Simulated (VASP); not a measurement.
# MnSi (P2_13) in VASP: notebook

The runs below take MnSi through single point, relaxation of cell and atoms, with LDA.

Everything below comes from runs of VASP 6.6.1. Logs are shortened: lines on timing, memory, paths and dates and some standing lists are left out, and cuts for length are marked.

## 1. The cell of the first run

The structure is cubic, space group P2_13 (No. 198). Conventional cell: a = 4.418 Å, b = 4.418 Å, c = 4.418 Å, α = 90.00°, β = 90.00°, γ = 90.00°. Within 3.0 Å of Mn (site symmetry 3) lie 7 Si at 2.24 to 2.46 Å and 6 Mn at 2.71 Å. Si (site symmetry 3) has 7 Mn at 2.24 to 2.46 Å and 6 Si at 2.73 Å within 3.0 Å.

## 2. Single point, LDA

Input file INCAR:

```
SYSTEM = MnSi
PREC = Accurate ; ENCUT = 520
EDIFF = 1E-7 ; ISMEAR = 0
SIGMA = 0.1 ; LREAL = .False.
LASPH = .True. ; NELM = 100
ALGO = Normal ; ISIF = 2
LWAVE = .False. ; LCHARG = .False.
NBANDS = 44
```

Input file KPOINTS:

```
regular mesh
0
Gamma
  4 4 4
  0 0 0
```

Input file POSCAR:

```
MnSi
1.0
    4.4184114511      0.0000000000      0.0000000000
    0.0000000000      4.4184114511      0.0000000000
    0.0000000000      0.0000000000      4.4184114511
Mn Si
4 4
Direct
    0.3621833213      0.1378166787      0.8621833213
    0.1378166787      0.8621833213      0.3621833213
    0.8621833213      0.3621833213      0.1378166787
    0.6378166787      0.6378166787      0.6378166787
    0.6544922303      0.8455077697      0.1544922303
    0.8455077697      0.1544922303      0.6544922303
    0.1544922303      0.6544922303      0.8455077697
    0.3455077697      0.3455077697      0.3455077697
```

Potentials or basis: VASP PAW LDA potentials, release 64 (Mn_pv, Si).

Started as:

```bash
> cat potpaw_LDA.64/Mn_pv/POTCAR potpaw_LDA.64/Si/POTCAR > POTCAR
> mpirun -np 1 vasp_std > vasp.out
```

OUTCAR:

```text
SYSTEM = MnSi
   PREC = Accurate
   ENCUT = 520
   EDIFF = 1E-7
   ISMEAR = 0
   LREAL = .False.
   LASPH = .True.
   NELM = 100
   ISIF = 2

 ion  position               nearest neighbor table
   1  0.362  0.138  0.862-   5 2.24   8 2.33   7 2.33   6 2.33   7 2.46   8 2.46   6 2.46   2 2.71
                             2 2.71   3 2.71   4 2.71   3 2.71   4 2.71
   2  0.138  0.862  0.362-   6 2.24   7 2.33   5 2.33   8 2.33   5 2.46   7 2.46   8 2.46   1 2.71
                             1 2.71   3 2.71   3 2.71   4 2.71   4 2.71
   3  0.862  0.362  0.138-   7 2.24   6 2.33   5 2.33   8 2.33   6 2.46   5 2.46   8 2.46   1 2.71
                             4 2.71   2 2.71   2 2.71   1 2.71   4 2.71
   4  0.638  0.638  0.638-   8 2.24   5 2.33   7 2.33   6 2.33   6 2.46   5 2.46   7 2.46   2 2.71
                             3 2.71   1 2.71   3 2.71   1 2.71   2 2.71
   5  0.654  0.846  0.154-   1 2.24   4 2.33   3 2.33   2 2.33   3 2.46   4 2.46   2 2.46   8 2.73
                             6 2.73   6 2.73   8 2.73   7 2.73   7 2.73
   6  0.846  0.154  0.654-   2 2.24   3 2.33   1 2.33   4 2.33   1 2.46   3 2.46   4 2.46   8 2.73
                             5 2.73   5 2.73   7 2.73   7 2.73   8 2.73
   7  0.154  0.654  0.846-   3 2.24   2 2.33   1 2.33   4 2.33   2 2.46   1 2.46   4 2.46   8 2.73
                             8 2.73   5 2.73   6 2.73   6 2.73   5 2.73
   8  0.346  0.346  0.346-   4 2.24   1 2.33   3 2.33   2 2.33   2 2.46   1 2.46   3 2.46   5 2.73
                             6 2.73   7 2.73   7 2.73   5 2.73   6 2.73

  LATTYP: Found a simple cubic cell.
 ALAT       =     4.4184114511

  Lattice vectors:

 A1 = (   4.4184114511,   0.0000000000,   0.0000000000)
 A2 = (   0.0000000000,   4.4184114511,   0.0000000000)
 A3 = (   0.0000000000,   0.0000000000,   4.4184114511)

Analysis of symmetry for initial positions (statically):
=====================================================================
 Subroutine PRICEL returns:
 Original cell was already a primitive cell.

 Routine SETGRP: Setting up the symmetry group for a
 simple cubic supercell.

 Subroutine GETGRP returns: Found 12 space group operations
 (whereof  3 operations were pure point group operations)
 out of a pool of 48 trial point group operations.

The static configuration has the point symmetry C_3 .
 The point group associated with its full space group is T   .

Analysis of symmetry for dynamics (positions and initial velocities):
=====================================================================
 Subroutine PRICEL returns:
 Original cell was already a primitive cell.

 Routine SETGRP: Setting up the symmetry group for a
 simple cubic supercell.

 Subroutine GETGRP returns: Found 12 space group operations
 (whereof  3 operations were pure point group operations)
 out of a pool of 48 trial point group operations.

The dynamic configuration has the point symmetry C_3 .
 The point group associated with its full space group is T   .

 Subroutine INISYM returns: Found 12 space group operations
 (whereof  3 operations are pure point group operations),
 and found     1 'primitive' translations

----------------------------------------------------------------------------------------

                                     Primitive cell

  volume of cell :      86.2578

  direct lattice vectors                    reciprocal lattice vectors
     4.418411451  0.000000000  0.000000000     0.226325685  0.000000000  0.000000000
     0.000000000  4.418411451  0.000000000     0.000000000  0.226325685  0.000000000
     0.000000000  0.000000000  4.418411451     0.000000000  0.000000000  0.226325685

  length of vectors
     4.418411451  4.418411451  4.418411451     0.226325685  0.226325685  0.226325685

  position of ions in fractional coordinates (direct lattice)
     0.362183321  0.137816679  0.862183321
     0.137816679  0.862183321  0.362183321
     0.862183321  0.362183321  0.137816679
     0.637816679  0.637816679  0.637816679
     0.654492230  0.845507770  0.154492230
     0.845507770  0.154492230  0.654492230
     0.154492230  0.654492230  0.845507770
     0.345507770  0.345507770  0.345507770

  ion indices of the primitive-cell ions
   primitive index   ion index
                 1           1
                 2           2
                 3           3
                 4           4
                 5           5
                 6           6
                 7           7
                 8           8

----------------------------------------------------------------------------------------

 KPOINTS: regular mesh

Automatic generation of k-mesh.
 Grid dimensions read from file:
 generate k-points for:    4    4    4

 Generating k-lattice:

  Cartesian coordinates                     Fractional coordinates (reciprocal lattice)
     0.056581421  0.000000000  0.000000000     0.250000000  0.000000000  0.000000000
     0.000000000  0.056581421  0.000000000     0.000000000  0.250000000  0.000000000
     0.000000000  0.000000000  0.056581421     0.000000000  0.000000000  0.250000000

  Length of vectors
     0.056581421  0.056581421  0.056581421

  Shift w.r.t. Gamma in fractional coordinates (k-lattice)
     0.000000000  0.000000000  0.000000000

 Subroutine IBZKPT returns following result:
 ===========================================

 Found     11 irreducible k-points:

 Following reciprocal coordinates:
            Coordinates               Weight
  0.000000  0.000000  0.000000      1.000000
  0.250000  0.000000  0.000000      6.000000
  0.500000  0.000000  0.000000      3.000000
  0.250000  0.250000  0.000000     12.000000
  0.500000  0.250000  0.000000      6.000000
 -0.250000  0.500000  0.000000      6.000000
  0.500000  0.500000  0.000000      3.000000
  0.250000  0.250000  0.250000      8.000000
  0.500000  0.250000  0.250000     12.000000
  0.500000  0.500000  0.250000      6.000000
  0.500000  0.500000  0.500000      1.000000
   k-points           NKPTS =     11   k-points in BZ     NKDIM =     11   number of bands    NBANDS=     44
   number of dos      NEDOS =    301   number of ions     NIONS =      8
   total plane-waves  NPLWV =  46656
   dimension x,y,z NGX =    36 NGY =   36 NGZ =   36
   dimension x,y,z NGXF=    72 NGYF=   72 NGZF=   72
   ions per type =               4   4
   NGX,Y,Z   is equivalent  to a cutoff of  13.55, 13.55, 13.55 a.u.
   NGXF,Y,Z  is equivalent  to a cutoff of  27.09, 27.09, 27.09 a.u.
 SYSTEM =  MnSi
   PREC   = accura    normal or accurate (medium, high low for compatibility)
   ISTART =      0    job   : 0-new  1-cont  2-samecut
   ICHARG =      2    charge: 1-file 2-atom 10-const
   ISPIN  =      1    spin polarized calculation?
   LNONCOLLINEAR =      F non collinear calculations
   LSORBIT =      F    spin-orbit coupling
   LASPH  =      T    aspherical Exc in radial PAW
   ENCUT  =  520.0 eV  38.22 Ry    6.18 a.u.   8.22  8.22  8.22*2*pi/ulx,y,z
   NELM   =    100;   NELMIN=  2; NELMDL= -5     # of ELM steps
   EDIFF  = 0.1E-06   stopping-criterion for ELM
   LREAL  =      F    real-space projection
   EDIFFG = 0.1E-05   stopping-criterion for IOM
   NSW    =      0    number of steps for IOM
   IBRION =     -1    ionic relax: 0-MD 1-quasi-New 2-CG
   NFREE  =      0    steps in history (QN), initial steepest desc. (CG)
   ISIF   =      2    stress and relaxation
   ISYM   =      2    0-nonsym 1-usesym 2-fastsym
   POTIM  = 0.5000    time-step for ionic-motion
   TEBEG  =    0.0;   TEEND  =   0.0 temperature during run
   PSTRESS=    0.0 pullay stress
   NELECT =      68.0000    total number of electrons
   NUPDOWN=      -1.0000    fix difference up-down
   EMIN   =  10.00;   EMAX   =-10.00  energy-range for DOS
   EFERMI =   0.00;   METHOD = LEGACY
   ISMEAR =     0;   SIGMA  =   0.10  broadening in eV -4-tet -1-fermi 0-gaus
   EFERMI_NEDOS =   21; number of points for ismear=-14 and -15
   IALGO  =     38    algorithm
   IMIX   =      4    mixing-type and parameters
     AMIX     =   0.40;   BMIX     =  1.00
     AMIX_MAG =   1.60;   BMIX_MAG =  1.00
  volume/ion in A,a.u.               =      10.78        72.76
  Fermi-wavevector in a.u.,A,eV,Ry     =   1.512324  2.857879 31.118229  2.287125
  Thomas-Fermi vector in A             =   2.622264
   LORBIT       =      0    0 simple, 1 ext, 2 COOP (PROOUT), +10 PAW based schemes
   GGA     = CA    functional components
   LHFCALC =     F    Hartree Fock is set to
   AEXX    =    0.0000 exact exchange contribution
   IVDW    =     0    specifies the selected vdW correction
   LEPSILON=     F    determine dielectric tensor
   LRPA    =     F    only Hartree local field effects (RPA)
 non-spin polarized calculation
 Gauss-broadening in eV      SIGMA  =   0.10
  energy-cutoff  :      520.00
  volume of cell :       86.26
 maximum number of plane-waves:      2360
 NGX is ok and might be reduce to    36
   NGX = 17   NGY = 17   NGZ = 17

 number of electron      67.9999971 magnetization

 Free energy of the ion-electron system (eV)
  ---------------------------------------------------
  ext. energy  EPLUGINS =         0.00000000
  ---------------------------------------------------
  free energy    TOTEN  =       -68.78113382 eV

  energy without entropy =      -68.73568598  energy(sigma->0) =      -68.75840990

 E-fermi :  11.8722     XC(G=0): -13.3731

 val. band max:       11.8266209687   @ k =   0.5000   0.5000   0.2500
 cond. band min:      11.8884873183   @ k =   0.2500   0.0000   0.0000
 fundamental gap:      0.0618663496
 Fermi energy:        11.8722252955

 k-point     1 :       0.0000    0.0000    0.0000
  band No.  band energies     occupation
      1     -35.4840      2.00000
      2     -35.4840      2.00000
      3     -35.4840      2.00000
      4     -35.4406      2.00000
      5     -35.4406      2.00000
      6     -35.4406      2.00000
[... 36 lines left out ...]
     43      16.1868      0.00000
     44      16.1868      0.00000
[... 429 lines left out ...]
      4     -35.5024      2.00000
      5     -35.3662      2.00000
      6     -35.3662      2.00000
[... 36 lines left out ...]
     43      17.7824      0.00000
     44      17.7824      0.00000

------------------------ aborting loop because EDIFF is reached ----------------------------------------

  FORCE on cell =-STRESS in cart. coord.  units (eV):
  Direction    XX          YY          ZZ          XY          YZ          ZX
  --------------------------------------------------------------------------------------
  -------------------------------------------------------------------------------------
  Total        0.3545327      0.3545327      0.3545327      0.0000000      0.0000000      0.0000000
  in kB        6.5851924      6.5851924      6.5851924      0.0000000      0.0000000      0.0000000
  external PRESSURE =       6.5851924 kB  Pullay stress =       0.0000000 kB

 VOLUME and BASIS-vectors are now :
 -----------------------------------------------------------------------------
  energy-cutoff  :      520.00
  volume of cell :       86.26
      direct lattice vectors                 reciprocal lattice vectors
     4.418411451  0.000000000  0.000000000     0.226325685  0.000000000  0.000000000
     0.000000000  4.418411451  0.000000000     0.000000000  0.226325685  0.000000000
     0.000000000  0.000000000  4.418411451     0.000000000  0.000000000  0.226325685

 POSITION                                       TOTAL-FORCE (eV/Angst)
 -----------------------------------------------------------------------------------
      1.60027      0.60893      3.80948        -0.009454      0.009454     -0.009454
      0.60893      3.80948      1.60027         0.009454     -0.009454     -0.009454
      3.80948      1.60027      0.60893        -0.009454     -0.009454      0.009454
      2.81814      2.81814      2.81814         0.009454      0.009454      0.009454
      2.89182      3.73580      0.68261         0.000872     -0.000872      0.000872
      3.73580      0.68261      2.89182        -0.000872      0.000872      0.000872
      0.68261      2.89182      3.73580         0.000872      0.000872     -0.000872
      1.52660      1.52660      1.52660        -0.000872     -0.000872     -0.000872
 -----------------------------------------------------------------------------------
    total drift:                               -0.000000      0.000000      0.000000

  FREE ENERGIE OF THE ION-ELECTRON SYSTEM (eV)
  ---------------------------------------------------
  free  energy   TOTEN  =       -68.7811338231 eV

  energy  without entropy=      -68.7356859807  energy(sigma->0) =      -68.75840990
```

Run time: 71 s. Hardware: 1 thread of AMD EPYC 7R43 (Zen 3), shared host; peak memory 0.14 GiB.

What came out:

```yaml
Free_energy: -68.7811 eV
Pressure: 0.7 GPa
Largest_force: 0.016 eV/Å
Band_gap_on_the_k_mesh: zero (bands 34 and 35 overlap by 0.41 eV)
```

Forces in eV/Å, atoms in the order of the input:
```
Mn  -0.009  0.009 -0.009
Mn   0.009 -0.009 -0.009
Mn  -0.009 -0.009  0.009
Mn   0.009  0.009  0.009
Si   0.001 -0.001  0.001
Si  -0.001  0.001  0.001
Si   0.001  0.001 -0.001
Si  -0.001 -0.001 -0.001
```

Levels at points of the mesh, in eV from the Fermi level:
```
           k point  band 30  band 31  band 32  band 33  band 34  band 35  band 36  band 37  band 38  band 39
(0.00, 0.00, 0.00)    -1.69    -1.69     0.24     0.24     0.24     0.41     0.41     1.37     1.37     1.37
(0.50, 0.00, 0.00)    -1.56    -0.84    -0.84     0.04     0.04     0.52     0.52     0.79     0.79     2.42
(0.50, 0.50, 0.00)    -1.05    -0.90    -0.90    -0.61    -0.61     0.06     0.06     1.29     1.29     1.88
(0.50, 0.50, 0.50)    -0.42    -0.42    -0.42    -0.15    -0.15    -0.15    -0.15     1.10     1.10     1.10
```

Caveat: the run has no spin polarisation.

## 3. Relaxation of cell and atoms, LDA

This run uses another cell than the first one, of 11.27 Å³/atom.

Input file INCAR:

```
  ALGO = Normal
  EDIFF = 1E-7
  EDIFFG = -0.05
  ENCUT = 600
  IBRION = 2
  ISIF = 3
  ISMEAR = 0
  LASPH = T
  LCHARG = F
  LREAL = F
  LWAVE = F
  NELM = 100
  NSW = 100
  PREC = Accurate
  SIGMA = 0.1
```

Input file KPOINTS:

```
k-points
0
Gamma
  4 4 4
```

Input file POSCAR:

```
MnSi
1.0
    4.4842451800      0.0000000000      0.0000000000
    0.0000000000      4.4842451800      0.0000000000
    0.0000000000      0.0000000000      4.4842451800
Mn Si
4 4
Direct
    0.3635403900      0.1364596100      0.8635403900
    0.1364596100      0.8635403900      0.3635403900
    0.8635403900      0.3635403900      0.1364596100
    0.6364596100      0.6364596100      0.6364596100
    0.6542152300      0.8457847700      0.1542152300
    0.8457847700      0.1542152300      0.6542152300
    0.1542152300      0.6542152300      0.8457847700
    0.3457847700      0.3457847700      0.3457847700
```

Potentials or basis: VASP PAW LDA potentials, release 64 (Mn_pv, Si).

Started as:

```bash
> cat potpaw_LDA.64/Mn_pv/POTCAR potpaw_LDA.64/Si/POTCAR > POTCAR
> mpirun -np 1 vasp_std > vasp.out
```

Wall time 4.7 min (1 thread of AMD EPYC 7R43 (Zen 3), shared host); peak memory 0.15 GiB.

It converged, with:

```
Free energy                           : -68.7845 eV
Relaxed volume                        : 10.81 Å³/atom
Relaxed cell                          : a = 4.422 Å, b = 4.422 Å, c = 4.422 Å, α = 90.00°, β = 90.00°, γ = 90.00°
Space group after relaxing (to 0.1 Å) : P2_13 (No. 198)
Energy gained by relaxing             : 14.4 meV/atom
Ionic steps                           : 5
Pressure after relaxing               : 0.0 GPa
Largest force after relaxing          : 0.038 eV/Å
Band gap on the k mesh                : zero (bands 34 and 35 overlap by 0.41 eV)
```

Forces in eV/Å, atoms in the order of the input:
```
Mn  -0.022  0.022 -0.022
Mn   0.022 -0.022 -0.022
Mn  -0.022 -0.022  0.022
Mn   0.022  0.022  0.022
Si  -0.009  0.009 -0.009
Si   0.009 -0.009 -0.009
Si  -0.009 -0.009  0.009
Si   0.009  0.009  0.009
```

The path:
| step | energy change (eV) | largest force (eV/Å) | pressure (GPa) | volume (Å³) |
| --- | --- | --- | --- | --- |
| 1 | 0.0000 | 0.1004 | -9.52 | 90.17 |
| 2 | 0.1282 | 0.4400 | 16.71 | 81.71 |
| 3 | -0.1117 | 0.1856 | -0.13 | 86.61 |
| 4 | -0.1118 | 0.1888 | 0.08 | 86.54 |
| 5 | -0.1154 | 0.0384 | 0.05 | 86.46 |

Final structure:
```
Mn Si
1.0
     4.42190    0.00000    0.00000
     0.00000    4.42190    0.00000
     0.00000    0.00000    4.42190
Mn Si
4 4
Direct
  0.36242 0.13758 0.86242
  0.13758 0.86242 0.36242
  0.86242 0.36242 0.13758
  0.63758 0.63758 0.63758
  0.65466 0.84534 0.15466
  0.84534 0.15466 0.65466
  0.15466 0.65466 0.84534
  0.34534 0.34534 0.34534
```

Levels at points of the mesh, in eV from the Fermi level:
```
           k point  band 32  band 33  band 34  band 35  band 36  band 37
(0.00, 0.00, 0.00)     0.24     0.24     0.24     0.41     0.41     1.37
(0.50, 0.00, 0.00)    -0.84     0.04     0.04     0.51     0.51     0.79
(0.50, 0.50, 0.00)    -0.90    -0.61    -0.61     0.06     0.06     1.29
(0.50, 0.50, 0.50)    -0.42    -0.14    -0.14    -0.14    -0.14     1.10
```

Caveat: the run has no spin polarisation; the relaxation stopped at a loose force limit of 0.05 eV/Å, so its end isn't a converged minimum.

The gap in the log of VASP goes by the Fermi energy; the results here count the filled bands.